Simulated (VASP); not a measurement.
A run of VASP 6.6.1:

INCAR

```
ALGO     = Normal         # electronic algorithm
DIPOL    = 0.5 0.5 0.506
EDIFF    = 1E-6           # SCF threshold, eV
ENCUT    = 520            # plane-wave cutoff, eV
GGA      = PE             # functional
IDIPOL   = 3            
ISIF     = 2              # what is computed and relaxed
ISMEAR   = 0              # smearing method
LASPH    = T              # aspherical terms in the spheres
LCHARG   = F              # write CHGCAR
LDIPOL   = T            
LREAL    = F              # projectors in reciprocal space
LWAVE    = F              # write WAVECAR
NBANDS   = 16             # bands
NELM     = 100            # most SCF steps
PREC     = Accurate       # precision mode
SIGMA    = 0.1            # smearing width, eV
```

KPOINTS

```
k-points
0
Gamma
  6 6 1
```

POSCAR

```
ScSi2
1.0
    3.3846310000      0.0000000000      0.0000000000
   -1.6923150000      2.9311760000      0.0000000000
    0.0000000000      0.0000000000     18.0000000000
Sc Si
1 2
Direct
    0.0000000000      0.0000000000      0.5895917900
    0.6666666700      0.3333333300      0.5180308700
    0.0000000000      0.0000000000      0.4104082100
```

Potentials or basis: VASP PAW PBE potentials, release 64 (Sc_sv, Si).

Command:

```console
$ cat potpaw_PBE.64/Sc_sv/POTCAR potpaw_PBE.64/Si/POTCAR > POTCAR
$ mpirun -np 1 vasp_std > vasp.out
```

Hardware: 1 thread of Intel Xeon 6975P-C, on a shared host.

Q: Estimate the wall time of this run.

A: It took 88 s on 1 thread of Intel Xeon 6975P-C (shared host), peak memory 0.32 GiB. Counts: scf iterations 24, k points 7.
